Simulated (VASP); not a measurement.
Here is a VASP 6.6.1 calculation.

The input INCAR:

```
SYSTEM = Dy2H
PREC     = Accurate       ! precision mode
ENCUT    = 500            ! plane-wave cutoff, eV
EDIFF    = 1E-7           ! SCF threshold, eV
ISMEAR   = 0              ! smearing method
SIGMA    = 0.2            ! smearing width, eV
LREAL    = .False.        ! projectors in reciprocal space
LASPH    = .True.         ! aspherical terms in the spheres
NELM     = 200            ! most SCF steps
ALGO     = Normal         ! electronic algorithm
ISIF     = 3              ! what is computed and relaxed
LWAVE    = .False.        ! write WAVECAR
LCHARG   = .False.        ! write CHGCAR
GGA      = PE             ! functional
IBRION   = 2              ! ionic algorithm
NSW      = 36             ! ionic steps
EDIFFG   = -0.08          ! ionic threshold
GGA_COMPAT= .False.      
NELMIN   = 4            
LMAXMIX  = 6              ! l up to which the mixer works
```

KPOINTS

```
Automatic mesh
0
Gamma
  3 3 3
  0 0 0
```

The input POSCAR:

```
Dy2H
1.0
    5.1747757100      0.0000000000      0.0000000000
    0.0000000000      5.1747757100      0.0000000000
    0.0000000000      0.0000000000      4.9816286200
Dy H
4 2
Direct
    0.2548670500      0.2548670500      0.5364298400
    0.7451329500      0.7451329500      0.5364298400
    0.7451329500      0.2548670500      0.5364298400
    0.2548670500      0.7451329500      0.5364298400
    0.0000000000      0.0000000000      0.3254027900
    0.5000000000      0.5000000000      0.2995956200
```

Potentials or basis: VASP PAW PBE potentials, release 64 (Dy_3, H), 4f in core.

The run is started by

```bash
$ cat potpaw_PBE.64/Dy_3/POTCAR potpaw_PBE.64/H/POTCAR > POTCAR
$ mpirun -np 1 vasp_std > vasp.out
```

(1) Predict the space group after relaxing (to 0.1 Å).

(2) What does it give for the relaxed cell?

(3) What does it give for the relaxed volume?

Results:

(1) P4/mmm (No. 123).

(2) a = 6.383 Å, b = 6.383 Å, c = 3.309 Å, α = 90.00°, β = 90.00°, γ = 90.00°.

(3) 22.47 Å³/atom.

Caveat: the k points lie up to 0.63 Å⁻¹ apart in the final cell, too coarse for converged energies and pressures of a metal; the highest band is partly filled, so the run has too few bands; a cell axis changed by over 15 % at a fixed basis, so the end point is rough.

Time and hardware: the PBE cell relaxation behind this (6 atoms in its input) took 5.3 min of wall time on one MPI rank of Intel Xeon Platinum 8488C (Sapphire Rapids). The host was shared, so the time is rough.
